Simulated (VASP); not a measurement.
# Al6W (P4/mmm) in VASP: a series of runs

Al6W is run at these levels: PBE; tasks: relaxation of shape and atoms at fixed volume, relaxation of cell and atoms.

Program: VASP 6.6.1. These are calculated values, not measurements. Logs are shortened: lines on timing, memory, paths and dates and some standing lists are left out, and cuts for length are marked.

**1. The cell of the first run**

The structure is tetragonal, space group P4/mmm (No. 123). Conventional cell: a = 5.518 Å, b = 5.518 Å, c = 3.665 Å, α = 90.00°, β = 90.00°, γ = 90.00°. Al (site symmetry m2m) has 8 Al at 2.66 to 2.85 Å and 2 W at 2.73 Å within 3.5 Å. Al (site symmetry mmm) has 8 Al at 2.68 Å and 2 W at 2.76 Å within 3.5 Å. Within 3.7 Å of W (site symmetry 4/mmm) lie 12 Al at 2.73 to 2.76 Å and 2 W at 3.66 Å.

**2. Relaxation of shape and atoms at fixed volume, PBE (15.94 Å³/atom)**

File INCAR:

```
SYSTEM = Al6W
PREC     = Accurate       ! precision mode
ENCUT    = 600            ! plane-wave cutoff, eV
EDIFF    = 1E-6           ! SCF threshold, eV
ISMEAR   = 0              ! smearing method
SIGMA    = 0.1            ! smearing width, eV
LREAL    = .FALSE.        ! projectors in reciprocal space
LASPH    = .TRUE.         ! aspherical terms in the spheres
NELM     = 100            ! most SCF steps
ALGO     = Fast           ! electronic algorithm
ISIF     = 4              ! what is computed and relaxed
LWAVE    = .FALSE.        ! write WAVECAR
LCHARG   = .FALSE.        ! write CHGCAR
GGA      = PE             ! functional
IBRION   = 2              ! ionic algorithm
NSW      = 50             ! ionic steps
EDIFFG   = -0.01          ! ionic threshold
```

File KPOINTS:

```
regular mesh
0
G
  6 6 8
  0 0 0
```

File POSCAR:

```
Al6W
1.0
    5.5177702822      0.0000000000      0.0000000000
    0.0000000000      5.5177702822      0.0000000000
    0.0000000000      0.0000000000      3.6646717573
Al W
6 1
Direct
    0.7585886052      0.7585886052      0.0000000000
    0.2414113948      0.2414113948      0.0000000000
    0.2414113948      0.7585886052      0.0000000000
    0.7585886052      0.2414113948      0.0000000000
    0.5000000000      0.0000000000      0.5000000000
    0.0000000000      0.5000000000      0.5000000000
    0.5000000000      0.5000000000      0.5000000000
```

Potentials or basis: VASP PAW PBE potentials, release 64 (Al, W_sv).

Run with:

```
cat potpaw_PBE.64/Al/POTCAR potpaw_PBE.64/W_sv/POTCAR > POTCAR
mpirun -np 1 vasp_std > vasp.out
```

OUTCAR:

```text
SYSTEM = Al6W
   PREC = Accurate
   ENCUT = 600
   EDIFF = 1E-6
   ISMEAR = 0
   LREAL = .FALSE.
   LASPH = .TRUE.
   NELM = 100
   ISIF = 4
   GGA = PE
   IBRION = 2
   NSW = 50
   EDIFFG = -0.01

 ion  position               nearest neighbor table
   1  0.759  0.759  0.000-   3 2.66   4 2.66   5 2.68   6 2.68   5 2.68   6 2.68   7 2.73   7 2.73
                             4 2.85   3 2.85
   2  0.241  0.241  0.000-   3 2.66   4 2.66   5 2.68   6 2.68   5 2.68   6 2.68   7 2.73   7 2.73
                             4 2.85   3 2.85
   3  0.241  0.759  0.000-   1 2.66   2 2.66   5 2.68   6 2.68   5 2.68   6 2.68   7 2.73   7 2.73
                             1 2.85   2 2.85
   4  0.759  0.241  0.000-   1 2.66   2 2.66   5 2.68   6 2.68   5 2.68   6 2.68   7 2.73   7 2.73
                             1 2.85   2 2.85
   5  0.500  0.000  0.500-   1 2.68   2 2.68   3 2.68   4 2.68   1 2.68   2 2.68   3 2.68   4 2.68
                             7 2.76   7 2.76
   6  0.000  0.500  0.500-   1 2.68   2 2.68   3 2.68   4 2.68   1 2.68   2 2.68   3 2.68   4 2.68
                             7 2.76   7 2.76
   7  0.500  0.500  0.500-   1 2.73   2 2.73   3 2.73   4 2.73   1 2.73   2 2.73   3 2.73   4 2.73
                             5 2.76   6 2.76   5 2.76   6 2.76

  LATTYP: Found a simple tetragonal cell.
 ALAT       =     5.5177702822
 C/A-ratio  =     0.6641580874

  Lattice vectors:

 A1 = (   5.5177702822,   0.0000000000,   0.0000000000)
 A2 = (   0.0000000000,   5.5177702822,   0.0000000000)
 A3 = (   0.0000000000,   0.0000000000,   3.6646717573)

Analysis of symmetry for initial positions (statically):
=====================================================================
 Subroutine PRICEL returns:
 Original cell was already a primitive cell.

 Routine SETGRP: Setting up the symmetry group for a
 simple tetragonal supercell.

 Subroutine GETGRP returns: Found 16 space group operations
 (whereof 16 operations were pure point group operations)
 out of a pool of 16 trial point group operations.

The static configuration has the point symmetry D_4h.

Analysis of symmetry for dynamics (positions and initial velocities):
=====================================================================
 Subroutine PRICEL returns:
 Original cell was already a primitive cell.

 Routine SETGRP: Setting up the symmetry group for a
 simple tetragonal supercell.

 Subroutine GETGRP returns: Found 16 space group operations
 (whereof 16 operations were pure point group operations)
 out of a pool of 16 trial point group operations.

The dynamic configuration has the point symmetry D_4h.

 Subroutine INISYM returns: Found 16 space group operations
 (whereof 16 operations are pure point group operations),
 and found     1 'primitive' translations

----------------------------------------------------------------------------------------

                                     Primitive cell

  volume of cell :     111.5738

  direct lattice vectors                    reciprocal lattice vectors
     5.517770282  0.000000000  0.000000000     0.181232626  0.000000000  0.000000000
     0.000000000  5.517770282  0.000000000     0.000000000  0.181232626  0.000000000
     0.000000000  0.000000000  3.664671757     0.000000000  0.000000000  0.272875735

  length of vectors
     5.517770282  5.517770282  3.664671757     0.181232626  0.181232626  0.272875735

  position of ions in fractional coordinates (direct lattice)
     0.758588605  0.758588605  0.000000000
     0.241411395  0.241411395  0.000000000
     0.241411395  0.758588605  0.000000000
     0.758588605  0.241411395  0.000000000
     0.500000000  0.000000000  0.500000000
     0.000000000  0.500000000  0.500000000
     0.500000000  0.500000000  0.500000000

  ion indices of the primitive-cell ions
   primitive index   ion index
                 1           1
                 2           2
                 3           3
                 4           4
                 5           5
                 6           6
                 7           7

----------------------------------------------------------------------------------------

 KPOINTS: regular mesh

Automatic generation of k-mesh.
 Grid dimensions read from file:
 generate k-points for:    6    6    8

 Generating k-lattice:

  Cartesian coordinates                     Fractional coordinates (reciprocal lattice)
     0.030205438  0.000000000  0.000000000     0.166666667  0.000000000  0.000000000
     0.000000000  0.030205438  0.000000000     0.000000000  0.166666667  0.000000000
     0.000000000  0.000000000  0.034109467     0.000000000  0.000000000  0.125000000

  Length of vectors
     0.030205438  0.030205438  0.034109467

  Shift w.r.t. Gamma in fractional coordinates (k-lattice)
     0.000000000  0.000000000  0.000000000

 Subroutine IBZKPT returns following result:
 ===========================================

 Found     50 irreducible k-points:

 Following reciprocal coordinates:
            Coordinates               Weight
  0.000000  0.000000  0.000000      1.000000
  0.166667  0.000000  0.000000      4.000000
  0.333333  0.000000  0.000000      4.000000
  0.500000  0.000000  0.000000      2.000000
  0.166667  0.166667  0.000000      4.000000
  0.333333  0.166667  0.000000      8.000000
[... 16 lines left out ...]
  0.333333  0.000000  0.250000      8.000000
  0.500000  0.000000  0.250000      4.000000
 [... further k-points ...]
   k-points           NKPTS =     50   k-points in BZ     NKDIM =     50   number of bands    NBANDS=     20
   number of dos      NEDOS =    301   number of ions     NIONS =      7
   total plane-waves  NPLWV =  69120
   dimension x,y,z NGX =    48 NGY =   48 NGZ =   30
   dimension x,y,z NGXF=    96 NGYF=   96 NGZF=   60
   ions per type =               6   1
   NGX,Y,Z   is equivalent  to a cutoff of  14.46, 14.46, 13.61 a.u.
   NGXF,Y,Z  is equivalent  to a cutoff of  28.92, 28.92, 27.22 a.u.
 SYSTEM =  Al6W
   PREC   = accura    normal or accurate (medium, high low for compatibility)
   ISTART =      0    job   : 0-new  1-cont  2-samecut
   ICHARG =      2    charge: 1-file 2-atom 10-const
   ISPIN  =      1    spin polarized calculation?
   LNONCOLLINEAR =      F non collinear calculations
   LSORBIT =      F    spin-orbit coupling
   LASPH  =      T    aspherical Exc in radial PAW
   ENCUT  =  600.0 eV  44.10 Ry    6.64 a.u.  11.02 11.02  7.32*2*pi/ulx,y,z
   NELM   =    100;   NELMIN=  2; NELMDL= -5     # of ELM steps
   EDIFF  = 0.1E-05   stopping-criterion for ELM
   LREAL  =      F    real-space projection
   EDIFFG = -.1E-01   stopping-criterion for IOM
   NSW    =     50    number of steps for IOM
   IBRION =      2    ionic relax: 0-MD 1-quasi-New 2-CG
   NFREE  =      1    steps in history (QN), initial steepest desc. (CG)
   ISIF   =      4    stress and relaxation
   ISYM   =      2    0-nonsym 1-usesym 2-fastsym
   POTIM  = 0.5000    time-step for ionic-motion
   TEBEG  =    0.0;   TEEND  =   0.0 temperature during run
   PSTRESS=    0.0 pullay stress
   NELECT =      32.0000    total number of electrons
   NUPDOWN=      -1.0000    fix difference up-down
   EMIN   =  10.00;   EMAX   =-10.00  energy-range for DOS
   EFERMI =   0.00;   METHOD = LEGACY
   ISMEAR =     0;   SIGMA  =   0.10  broadening in eV -4-tet -1-fermi 0-gaus
   EFERMI_NEDOS =   21; number of points for ismear=-14 and -15
   IALGO  =     68    algorithm
   IMIX   =      4    mixing-type and parameters
     AMIX     =   0.40;   BMIX     =  1.00
     AMIX_MAG =   1.60;   BMIX_MAG =  1.00
  volume/ion in A,a.u.               =      15.94       107.56
  Fermi-wavevector in a.u.,A,eV,Ry     =   1.079619  2.040185 15.858655  1.165578
  Thomas-Fermi vector in A             =   2.215589
   LORBIT       =      0    0 simple, 1 ext, 2 COOP (PROOUT), +10 PAW based schemes
   GGA     = PE    functional components
   LHFCALC =     F    Hartree Fock is set to
   AEXX    =    0.0000 exact exchange contribution
   IVDW    =     0    specifies the selected vdW correction
   LEPSILON=     F    determine dielectric tensor
   LRPA    =     F    only Hartree local field effects (RPA)
 conjugate gradient relaxation of ions
 non-spin polarized calculation
 RMM-DIIS sequential band-by-band and
 Gauss-broadening in eV      SIGMA  =   0.10
  energy-cutoff  :      600.00
  volume of cell :      111.57
 maximum number of plane-waves:      3748
 NGX is ok and might be reduce to    48

--------------------------------------- Ionic step        1  -------------------------------------------

 number of electron      32.0000001 magnetization

 Free energy of the ion-electron system (eV)
  ---------------------------------------------------
  ext. energy  EPLUGINS =         0.00000000
  ---------------------------------------------------
  free energy    TOTEN  =       -35.85559215 eV

  energy without entropy =      -35.84814512  energy(sigma->0) =      -35.85186863

------------------------ aborting loop because EDIFF is reached ----------------------------------------

  FORCE on cell =-STRESS in cart. coord.  units (eV):
  Direction    XX          YY          ZZ          XY          YZ          ZX
  --------------------------------------------------------------------------------------
  -------------------------------------------------------------------------------------
  Total        5.4874351      5.4874351      5.1375476      0.0000000     -0.0000000      0.0000000
  in kB       78.7984484     78.7984484     73.7741358      0.0000000     -0.0000000      0.0000000
  external PRESSURE =      77.1236775 kB  Pullay stress =       0.0000000 kB
[... 149 lines left out ...]
  energy  without entropy=      -35.8501055101  energy(sigma->0) =      -35.85364770

--------------------------------------- Ionic step        5  -------------------------------------------

 number of electron      32.0000001 magnetization

 Free energy of the ion-electron system (eV)
  ---------------------------------------------------
  ext. energy  EPLUGINS =         0.00000000
  ---------------------------------------------------
  free energy    TOTEN  =       -35.85726323 eV

  energy without entropy =      -35.85024758  energy(sigma->0) =      -35.85375540

 E-fermi :   8.5697     XC(G=0): -10.6795

 val. band max:        8.5597445133   @ k =   0.5000   0.0000   0.0000
 cond. band min:       8.6251479016   @ k =   0.3333   0.0000   0.3750
 fundamental gap:      0.0654033883
 Fermi energy:         8.5697203162

 k-point     1 :       0.0000    0.0000    0.0000
  band No.  band energies     occupation
      1     -65.1950      2.00000
      2     -29.5167      2.00000
      3     -29.4232      2.00000
      4     -29.4232      2.00000
      5      -2.5918      2.00000
      6       0.9734      2.00000
[... 12 lines left out ...]
     19      10.6039      0.00000
[... 513 lines left out ...]
      4     -29.4206      2.00000
      5      -0.8570      2.00000
      6      -0.4676      2.00000
[... 12 lines left out ...]
     19      10.2359      0.00000
     20      10.5402      0.00000

 [... further k-points ...]

------------------------ aborting loop because EDIFF is reached ----------------------------------------

  FORCE on cell =-STRESS in cart. coord.  units (eV):
  Direction    XX          YY          ZZ          XY          YZ          ZX
  --------------------------------------------------------------------------------------
  -------------------------------------------------------------------------------------
  Total        5.2874090      5.2874090      5.2477040      0.0000000     -0.0000000     -0.0000000
  in kB       75.9261149     75.9261149     75.3559584      0.0000000     -0.0000000     -0.0000000
  external PRESSURE =      75.7360627 kB  Pullay stress =       0.0000000 kB
[... 22 lines left out ...]
  FREE ENERGIE OF THE ION-ELECTRON SYSTEM (eV)
  ---------------------------------------------------
  free  energy   TOTEN  =       -35.8572632302 eV

  energy  without entropy=      -35.8502475761  energy(sigma->0) =      -35.85375540

 reached required accuracy - stopping structural energy minimisation
```

Run time: 2.6 min. Hardware: 1 thread of Intel Xeon 6975P-C (Granite Rapids), shared host; peak memory 0.34 GiB.

Results:

```yaml
Free_energy: -35.8573 eV
Energy_gained_by_relaxing: 0.2 meV/atom
Ionic_steps: 5
Pressure_after_relaxing: 7.6 GPa
Largest_force_after_relaxing: 0.004 eV/Å
Band_gap_on_the_k_mesh: zero (bands 16 and 17 overlap by 1.92 eV)
```

Forces in eV/Å, atoms in the order of the input:
```
Al  -0.003 -0.003  0.000
Al   0.003  0.003  0.000
Al   0.003 -0.003  0.000
Al  -0.003  0.003  0.000
Al   0.000  0.000  0.000
Al   0.000  0.000  0.000
W    0.000  0.000  0.000
```

The path:
| step | energy change (eV) | largest force (eV/Å) | pressure (GPa) | volume (Å³) |
| --- | --- | --- | --- | --- |
| 1 | 0.0000 | 0.0826 | 7.71 | 111.57 |
| 2 | -0.0013 | 0.0267 | 7.63 | 111.57 |
| 3 | -0.0016 | 0.0157 | 7.57 | 111.57 |
| 4 | -0.0016 | 0.0123 | 7.58 | 111.57 |
| 5 | -0.0017 | 0.0036 | 7.57 | 111.57 |

Final structure:
```cif
data_structure
_symmetry_space_group_name_H-M 'P 1'
_symmetry_Int_Tables_number 1
_cell_length_a 5.5274
_cell_length_b 5.5274
_cell_length_c 3.6519
_cell_angle_alpha 90.000
_cell_angle_beta 90.000
_cell_angle_gamma 90.000
_cell_volume 111.57
loop_
_atom_site_label
_atom_site_type_symbol
_atom_site_fract_x
_atom_site_fract_y
_atom_site_fract_z
_atom_site_occupancy
Al1 Al 0.75940 0.75940 0.00000 1
Al2 Al 0.24060 0.24060 0.00000 1
Al3 Al 0.24060 0.75940 0.00000 1
Al4 Al 0.75940 0.24060 0.00000 1
Al5 Al 0.50000 0.00000 0.50000 1
Al6 Al 0.00000 0.50000 0.50000 1
W1 W 0.50000 0.50000 0.50000 1
```

Levels at points of the mesh, in eV from the Fermi level:
| k point | band 13 | band 14 | band 15 | band 16 | band 17 | band 18 | band 19 | band 20 |
| --- | --- | --- | --- | --- | --- | --- | --- | --- |
| (0.00, 0.00, 0.00) | -2.12 | -1.38 | -1.38 | -0.96 | -0.06 | 0.55 | 2.03 | 3.77 |
| (0.50, 0.00, 0.00) | -1.32 | -0.78 | -0.38 | -0.29 | -0.01 | 2.18 | 2.35 | 2.73 |
| (0.50, 0.50, 0.00) | -1.43 | -0.72 | 0.98 | 0.98 | 1.33 | 1.33 | 2.11 | 2.16 |
| (0.00, 0.00, 0.50) | -2.84 | -2.34 | -1.39 | -1.39 | -0.05 | 1.17 | 1.17 | 1.20 |
| (0.50, 0.00, 0.50) | -2.86 | -2.63 | -2.15 | -1.20 | -0.94 | 1.19 | 1.52 | 1.53 |
| (0.50, 0.50, 0.50) | -2.33 | -1.36 | -1.36 | 0.51 | 1.20 | 1.21 | 1.34 | 2.37 |

Caveat: spin-orbit coupling is left out, which moves the levels of the heavy elements.

**3. Relaxation of cell and atoms, PBE**

This run uses another cell than the first one, of 16.97 Å³/atom.

File INCAR:

```
  PREC = Accurate
  ENCUT = 600
  EDIFF = 1E-6
  ISMEAR = 0
  SIGMA = 0.1
  LREAL = False
  LASPH = True
  NELM = 60
  ALGO = Fast
  ISIF = 3
  LWAVE = False
  LCHARG = False
  GGA = PE
  IBRION = 2
  NSW = 100
  EDIFFG = -0.01
```

File KPOINTS:

```
Automatic mesh
0
Gamma
  6 6 8
```

File POSCAR:

```
Al6W
1.0
    5.6350290888      0.0000000000      0.0000000000
    0.0000000000      5.6350290888      0.0000000000
    0.0000000000      0.0000000000      3.7404066433
Al W
6 1
Direct
    0.7580551614      0.7580551614      0.0000000000
    0.2419448386      0.2419448386      0.0000000000
    0.2419448386      0.7580551614      0.0000000000
    0.7580551614      0.2419448386      0.0000000000
    0.5000000000      0.0000000000      0.5000000000
    0.0000000000      0.5000000000      0.5000000000
    0.5000000000      0.5000000000      0.5000000000
```

Potentials or basis: VASP PAW PBE potentials, release 64 (Al, W_sv).

Run with:

```
cat potpaw_PBE.64/Al/POTCAR potpaw_PBE.64/W_sv/POTCAR > POTCAR
mpirun -np 1 vasp_std > vasp.out
```

Wall time 3.3 min (1 thread of Intel Xeon 6975P-C (Granite Rapids), shared host); peak memory 0.36 GiB.

Results (log left out):

```yaml
Free_energy: -36.0170 eV
Relaxed_volume: 16.96 Å³/atom
Relaxed_cell: a = 5.621 Å, b = 5.621 Å, c = 3.757 Å, α = 90.00°, β = 90.00°, γ = 90.00°
Space_group_after_relaxing_to_0.1_Å: P4/mmm (No. 123)
Energy_gained_by_relaxing: 0.1 meV/atom
Ionic_steps: 5
Pressure_after_relaxing: 0.0 GPa
Band_gap_on_the_k_mesh: zero (bands 16 and 17 overlap by 1.81 eV)
```

Forces in eV/Å, atoms in the order of the input:
```
Al  -0.002 -0.002  0.000
Al   0.002  0.002  0.000
Al   0.002 -0.002  0.000
Al  -0.002  0.002  0.000
Al   0.000  0.000  0.000
Al   0.000  0.000  0.000
W    0.000  0.000  0.000
```

The path:
```csv
step,energy change (eV),largest force (eV/Å),pressure (GPa),volume (Å³)
1,0.0000,0.0206,-0.15,118.77
2,-0.0005,0.0067,0.13,118.50
3,-0.0005,0.0056,0.21,118.45
4,-0.0009,0.0028,0.08,118.60
5,-0.0009,0.0021,0.02,118.69
```

Final structure:
```
Al W
1.0
     5.62053    0.00000    0.00000
     0.00000    5.62053    0.00000
     0.00000    0.00000    3.75724
Al W
6 1
Direct
  0.75773 0.75773 0.00000
  0.24227 0.24227 0.00000
  0.24227 0.75773 0.00000
  0.75773 0.24227 0.00000
  0.50000 0.00000 0.50000
  0.00000 0.50000 0.50000
  0.50000 0.50000 0.50000
```

Levels at points of the mesh, in eV from the Fermi level:
```csv
k point,band 12,band 13,band 14,band 15,band 16,band 17,band 18,band 19,band 20
"(0.00, 0.00, 0.00)",-2.00,-2.00,-1.41,-1.41,-1.11,-0.06,0.65,1.86,3.43
"(0.50, 0.00, 0.00)",-2.07,-1.35,-0.78,-0.33,-0.21,-0.20,1.90,2.17,2.65
"(0.50, 0.50, 0.00)",-1.96,-1.30,-0.58,0.95,0.95,1.39,1.39,1.80,2.03
"(0.00, 0.00, 0.50)",-3.06,-2.79,-2.19,-1.34,-1.34,0.01,0.91,1.16,1.16
"(0.50, 0.00, 0.50)",-3.10,-2.82,-2.64,-2.11,-1.12,-0.85,0.87,1.41,1.50
"(0.50, 0.50, 0.50)",-4.49,-2.23,-1.28,-1.28,0.55,0.90,1.25,1.32,2.36
```

Caveat: spin-orbit coupling is left out, which moves the levels of the heavy elements.

(Part 1 of 2 ends here.)

The gap in the log of VASP goes by the Fermi energy; the results here count the filled bands.